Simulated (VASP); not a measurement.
# Be2CdS3 (P4/mmm) in VASP: further runs

Runs on Be2CdS3. Level: PBE. Tasks: relaxation of cell and atoms, single point.

Everything below comes from runs of VASP 6.6.1. Logs are shortened: lines on timing, memory, paths and dates and some standing lists are left out, and cuts for length are marked.

## Step 1: The cell of the first run

Symmetry: P4/mmm, No. 123, tetragonal system. The conventional cell has a = 5.543 Å, b = 5.543 Å, c = 3.953 Å, α = 90.00°, β = 90.00°, γ = 90.00°. Within 2.6 Å of Be (site symmetry 4/mmm) lie 2 Cd at 1.98 Å. Be (site symmetry 4/mmm) has 2 S at 1.98 Å within 2.6 Å. Cd (site symmetry 4/mmm) has 2 Be at 1.98 Å within 2.6 Å. S (site symmetry mmm) has 6 Be at 2.77 to 3.40 Å and 2 S at 2.77 Å and 4 Cd at 3.40 Å within 3.7 Å. Within 2.6 Å of S (site symmetry 4/mmm) lie 2 Be at 1.98 Å.

The cell was generated, and may not be a known phase.

## Step 2: Relaxation of cell and atoms, PBE

Contents of INCAR:

```
PREC = Accurate
ENCUT = 600
EDIFF = 1E-7
ISMEAR = 0
SIGMA = 0.15
LREAL = F
LASPH = T
NELM = 120
ALGO = Normal
ISIF = 3
LWAVE = F
LCHARG = F
GGA = PE
IBRION = 2
NSW = 36
EDIFFG = -0.08
GGA_COMPAT = F
NELMIN = 4
```

Contents of KPOINTS:

```
Automatic mesh
0
Gamma
  2 2 3
```

Contents of POSCAR:

```
Be2CdS3
1.0
    5.5431685200      0.0000000000      0.0000000000
    0.0000000000      5.5431685200      0.0000000000
    0.0000000000      0.0000000000      3.9531510100
Be Cd S
2 1 3
Direct
    0.5000000000      0.5000000000      0.0000000000
    0.0000000000      0.0000000000      0.5000000000
    0.5000000000      0.5000000000      0.5000000000
    0.0000000000      0.5000000000      0.0000000000
    0.5000000000      0.0000000000      0.0000000000
    0.0000000000      0.0000000000      0.0000000000
```

Potentials or basis: VASP PAW PBE potentials, release 64 (Be, Cd, S).

Started as:

```
> cat potpaw_PBE.64/Be/POTCAR potpaw_PBE.64/Cd/POTCAR potpaw_PBE.64/S/POTCAR > POTCAR
> mpirun -np 1 vasp_std > vasp.out
```

OUTCAR:

```text
PREC = Accurate
   ENCUT = 600
   EDIFF = 1E-7
   ISMEAR = 0
   LREAL = F
   LASPH = T
   NELM = 120
   ISIF = 3
   GGA = PE
   IBRION = 2
   NSW = 36
   EDIFFG = -0.08
   NELMIN = 4

 ion  position               nearest neighbor table
   1  0.500  0.500  0.000-   3 1.98   3 1.98
   2  0.000  0.000  0.500-   6 1.98   6 1.98
   3  0.500  0.500  0.500-   1 1.98   1 1.98
   4  0.000  0.500  0.000-   6 2.77   6 2.77
   5  0.500  0.000  0.000-   6 2.77   6 2.77
   6  0.000  0.000  0.000-   2 1.98   2 1.98   5 2.77   4 2.77   4 2.77   5 2.77

  LATTYP: Found a simple tetragonal cell.
 ALAT       =     5.5431685200
 C/A-ratio  =     0.7131572846

  Lattice vectors:

 A1 = (   5.5431685200,   0.0000000000,   0.0000000000)
 A2 = (   0.0000000000,   5.5431685200,   0.0000000000)
 A3 = (   0.0000000000,   0.0000000000,   3.9531510100)

Analysis of symmetry for initial positions (statically):
=====================================================================
 Subroutine PRICEL returns:
 Original cell was already a primitive cell.

 Routine SETGRP: Setting up the symmetry group for a
 simple tetragonal supercell.

 Subroutine GETGRP returns: Found 16 space group operations
 (whereof 16 operations were pure point group operations)
 out of a pool of 16 trial point group operations.

The static configuration has the point symmetry D_4h.

Analysis of symmetry for dynamics (positions and initial velocities):
=====================================================================
 Subroutine PRICEL returns:
 Original cell was already a primitive cell.

 Routine SETGRP: Setting up the symmetry group for a
 simple tetragonal supercell.

 Subroutine GETGRP returns: Found 16 space group operations
 (whereof 16 operations were pure point group operations)
 out of a pool of 16 trial point group operations.

The dynamic configuration has the point symmetry D_4h.

 Subroutine INISYM returns: Found 16 space group operations
 (whereof 16 operations are pure point group operations),
 and found     1 'primitive' translations

----------------------------------------------------------------------------------------

                                     Primitive cell

  volume of cell :     121.4674

  direct lattice vectors                    reciprocal lattice vectors
     5.543168520  0.000000000  0.000000000     0.180402237  0.000000000  0.000000000
     0.000000000  5.543168520  0.000000000     0.000000000  0.180402237  0.000000000
     0.000000000  0.000000000  3.953151010     0.000000000  0.000000000  0.252962762

  length of vectors
     5.543168520  5.543168520  3.953151010     0.180402237  0.180402237  0.252962762

  position of ions in fractional coordinates (direct lattice)
     0.500000000  0.500000000  0.000000000
     0.000000000  0.000000000  0.500000000
     0.500000000  0.500000000  0.500000000
     0.000000000  0.500000000  0.000000000
     0.500000000  0.000000000  0.000000000
     0.000000000  0.000000000  0.000000000

  ion indices of the primitive-cell ions
   primitive index   ion index
                 1           1
                 2           2
                 3           3
                 4           4
                 5           5
                 6           6

----------------------------------------------------------------------------------------

 KPOINTS: Automatic mesh

Automatic generation of k-mesh.
 Grid dimensions read from file:
 generate k-points for:    2    2    3

 Generating k-lattice:

  Cartesian coordinates                     Fractional coordinates (reciprocal lattice)
     0.090201118  0.000000000  0.000000000     0.500000000  0.000000000  0.000000000
     0.000000000  0.090201118  0.000000000     0.000000000  0.500000000  0.000000000
     0.000000000  0.000000000  0.084320921     0.000000000  0.000000000  0.333333333

  Length of vectors
     0.090201118  0.090201118  0.084320921

  Shift w.r.t. Gamma in fractional coordinates (k-lattice)
     0.000000000  0.000000000  0.000000000

 Subroutine IBZKPT returns following result:
 ===========================================

 Found      6 irreducible k-points:

 Following reciprocal coordinates:
            Coordinates               Weight
  0.000000  0.000000  0.000000      1.000000
  0.500000  0.000000  0.000000      2.000000
  0.500000  0.500000  0.000000      1.000000
  0.000000  0.000000  0.333333      2.000000
  0.500000  0.000000  0.333333      4.000000
  0.500000  0.500000  0.333333      2.000000
   k-points           NKPTS =      6   k-points in BZ     NKDIM =      6   number of bands    NBANDS=     21
   number of dos      NEDOS =    301   number of ions     NIONS =      6
   total plane-waves  NPLWV =  73728
   dimension x,y,z NGX =    48 NGY =   48 NGZ =   32
   dimension x,y,z NGXF=    96 NGYF=   96 NGZF=   64
   ions per type =               2   1   3
   NGX,Y,Z   is equivalent  to a cutoff of  14.40, 14.40, 13.46 a.u.
   NGXF,Y,Z  is equivalent  to a cutoff of  28.79, 28.79, 26.91 a.u.
 SYSTEM =  unknown system
   PREC   = accura    normal or accurate (medium, high low for compatibility)
   ISTART =      0    job   : 0-new  1-cont  2-samecut
   ICHARG =      2    charge: 1-file 2-atom 10-const
   ISPIN  =      1    spin polarized calculation?
   LNONCOLLINEAR =      F non collinear calculations
   LSORBIT =      F    spin-orbit coupling
   LASPH  =      T    aspherical Exc in radial PAW
   ENCUT  =  600.0 eV  44.10 Ry    6.64 a.u.  11.07 11.07  7.90*2*pi/ulx,y,z
   NELM   =    120;   NELMIN=  4; NELMDL= -5     # of ELM steps
   EDIFF  = 0.1E-06   stopping-criterion for ELM
   LREAL  =      F    real-space projection
   EDIFFG = -.8E-01   stopping-criterion for IOM
   NSW    =     36    number of steps for IOM
   IBRION =      2    ionic relax: 0-MD 1-quasi-New 2-CG
   NFREE  =      1    steps in history (QN), initial steepest desc. (CG)
   ISIF   =      3    stress and relaxation
   ISYM   =      2    0-nonsym 1-usesym 2-fastsym
   POTIM  = 0.5000    time-step for ionic-motion
   TEBEG  =    0.0;   TEEND  =   0.0 temperature during run
   PSTRESS=    0.0 pullay stress
   NELECT =      34.0000    total number of electrons
   NUPDOWN=      -1.0000    fix difference up-down
   EMIN   =  10.00;   EMAX   =-10.00  energy-range for DOS
   EFERMI =   0.00;   METHOD = LEGACY
   ISMEAR =     0;   SIGMA  =   0.15  broadening in eV -4-tet -1-fermi 0-gaus
   EFERMI_NEDOS =   21; number of points for ismear=-14 and -15
   IALGO  =     38    algorithm
   IMIX   =      4    mixing-type and parameters
     AMIX     =   0.40;   BMIX     =  1.00
     AMIX_MAG =   1.60;   BMIX_MAG =  1.00
  volume/ion in A,a.u.               =      20.24       136.62
  Fermi-wavevector in a.u.,A,eV,Ry     =   1.070898  2.023703 15.603456  1.146822
  Thomas-Fermi vector in A             =   2.206622
   LORBIT       =      0    0 simple, 1 ext, 2 COOP (PROOUT), +10 PAW based schemes
   GGA     = PE    functional components
   LHFCALC =     F    Hartree Fock is set to
   AEXX    =    0.0000 exact exchange contribution
   IVDW    =     0    specifies the selected vdW correction
   LEPSILON=     F    determine dielectric tensor
   LRPA    =     F    only Hartree local field effects (RPA)
 conjugate gradient relaxation of ions
 non-spin polarized calculation
 Gauss-broadening in eV      SIGMA  =   0.15
  energy-cutoff  :      600.00
  volume of cell :      121.47
 maximum number of plane-waves:      4080
 NGX is ok and might be reduce to    48

--------------------------------------- Ionic step        1  -------------------------------------------

 number of electron      34.0000010 magnetization

 Free energy of the ion-electron system (eV)
  ---------------------------------------------------
  ext. energy  EPLUGINS =         0.00000000
  ---------------------------------------------------
  free energy    TOTEN  =       -16.45450395 eV

  energy without entropy =      -16.43864750  energy(sigma->0) =      -16.44657573

------------------------ aborting loop because EDIFF is reached ----------------------------------------

  FORCE on cell =-STRESS in cart. coord.  units (eV):
  Direction    XX          YY          ZZ          XY          YZ          ZX
  --------------------------------------------------------------------------------------
  -------------------------------------------------------------------------------------
  Total       -6.1987833     -6.1987833     14.8499951      0.0000000      0.0000000      0.0000000
  in kB      -81.7631222    -81.7631222    195.8742396      0.0000000      0.0000000      0.0000000
  external PRESSURE =      10.7826651 kB  Pullay stress =       0.0000000 kB
[... 185 lines left out ...]
  energy  without entropy=      -17.8569423378  energy(sigma->0) =      -17.87261435

--------------------------------------- Ionic step        6  -------------------------------------------

 number of electron      33.9999991 magnetization

 Free energy of the ion-electron system (eV)
  ---------------------------------------------------
  ext. energy  EPLUGINS =         0.00000000
  ---------------------------------------------------
  free energy    TOTEN  =       -17.90035744 eV

  energy without entropy =      -17.87760941  energy(sigma->0) =      -17.88898342

 E-fermi :   3.7905     XC(G=0):  -9.5819

 val. band max:        3.5621231443   @ k =   0.5000   0.0000   0.3333
 cond. band min:       3.8049339194   @ k =   0.5000   0.0000   0.0000
 fundamental gap:      0.2428107751
 Fermi energy:         3.7905091200

 k-point     1 :       0.0000    0.0000    0.0000
  band No.  band energies     occupation
      1     -10.9904      2.00000
      2      -7.8356      2.00000
      3      -6.7191      2.00000
      4      -5.3479      2.00000
      5      -4.8927      2.00000
      6      -4.8927      2.00000
[... 166 lines left out ...]
  FREE ENERGIE OF THE ION-ELECTRON SYSTEM (eV)
  ---------------------------------------------------
  free  energy   TOTEN  =       -17.9003574429 eV

  energy  without entropy=      -17.8776094068  energy(sigma->0) =      -17.88898342

 reached required accuracy - stopping structural energy minimisation
```

Run time: 1.8 min. Hardware: 1 thread of Intel Xeon (Emerald Rapids), shared host; peak memory 0.27 GiB.

Results:

| Property | Result |
| --- | --- |
| Free energy | -17.9004 eV |
| Relaxed volume | 18.45 Å³/atom |
| Relaxed cell | a = 5.042 Å, b = 5.042 Å, c = 4.354 Å, α = 90.00°, β = 90.00°, γ = 90.00° |
| Space group after relaxing (to 0.1 Å) | P4/mmm (No. 123) |
| Energy gained by relaxing | 241.0 meV/atom |
| Ionic steps | 6 |
| Pressure after relaxing | 0.0 GPa |
| Band gap on the k mesh | zero (bands 17 and 18 overlap by 1.83 eV) |

The path:
```
step  energy change (eV)  largest force (eV/Å)  pressure (GPa)  volume (Å³)
   1              0.0000                0.0000            1.08       121.47
   2             -1.2369                0.0000           -4.65       122.75
   3             -1.2466                0.0000           -4.78       122.76
   4             -1.4327                0.0000           -0.96       112.37
   5             -1.4338                0.0000           -0.60       111.59
   6             -1.4459                0.0000            0.01       110.69
```

Final structure:
```xyz
6
Lattice="5.0420 0.0000 0.0000 0.0000 5.0420 0.0000 0.0000 0.0000 4.3542" Properties=species:S:1:pos:R:3 pbc="T T T"
Be    2.5210    2.5210    0.0000
Be    5.0420    5.0420    2.1771
Cd    2.5210    2.5210    2.1771
S     0.0000    2.5210    4.3542
S     2.5210    5.0420    0.0000
S     5.0420    5.0420    0.0000
```

Caveat: the k points lie up to 0.62 Å⁻¹ apart in the final cell, too coarse for converged energies and pressures of a metal.

## Step 3: Single point, PBE

This run uses another cell than the first one, of 18.89 Å³/atom.

Contents of INCAR:

```
  ALGO = Normal
  EDIFF = 1E-6
  ENCUT = 600
  GGA = PE
  GGA_COMPAT = F
  ISIF = 2
  ISMEAR = 0
  LASPH = T
  LCHARG = F
  LREAL = F
  LWAVE = F
  NBANDS = 26
  NELM = 120
  PREC = Accurate
  SIGMA = 0.15
```

Contents of KPOINTS:

```
k-points
0
Gamma
  3 3 2
```

Contents of POSCAR:

```
Be2CdS3
1.0
    3.2337354703      0.0000000000      0.0000000000
    0.0000000000      3.2337354703      0.0000000000
    0.0000000000      0.0000000000     10.8366186808
Be Cd S
2 1 3
Direct
    0.5000000000      0.5000000000      0.0000000000
    0.5000000000      0.5000000000      0.5000000000
    0.0000000000      0.0000000000      0.0000000000
    0.0000000000      0.0000000000      0.2847313231
    0.0000000000      0.0000000000      0.7152686769
    0.0000000000      0.0000000000      0.5000000000
```

Potentials or basis: VASP PAW PBE potentials, release 64 (Be, Cd, S).

Started as:

```
> cat potpaw_PBE.64/Be/POTCAR potpaw_PBE.64/Cd/POTCAR potpaw_PBE.64/S/POTCAR > POTCAR
> mpirun -np 1 vasp_std > vasp.out
```

It took 22 s on 1 thread of Intel Xeon 8481C, shared host; peak memory 0.25 GiB.

It converged, with:

```yaml
Free_energy: -16.3363 eV
Pressure: 0.1 GPa
Largest_force: 0.039 eV/Å
Band_gap_on_the_k_mesh: zero (bands 17 and 18 overlap by 0.35 eV)
```

Forces on the atoms (eV/Å):
```
Be   0.000  0.000  0.000
Be   0.000  0.000  0.000
Cd   0.000  0.000  0.000
S    0.000  0.000 -0.039
S    0.000  0.000  0.039
S    0.000  0.000  0.000
```

Stress tensor (GPa, compression positive):
```
0.01 0.00 0.00
0.00 0.01 0.00
0.00 0.00 0.31
```

Levels at points of the mesh, in eV from the Fermi level:
```tsv
k point	band 13	band 14	band 15	band 16	band 17	band 18	band 19	band 20
(0.00, 0.00, 0.00)	-1.73	-0.82	-0.32	-0.32	0.20	0.20	0.72	2.97
(0.00, 0.00, 0.50)	-3.15	-0.33	-0.33	0.22	0.22	0.55	1.19	2.00
```

Caveat: the k points lie up to 0.65 Å⁻¹ apart; semilocal functionals underestimate gaps, and a narrow one can read as zero.

The gap in the log of VASP goes by the Fermi energy; the results here count the filled bands.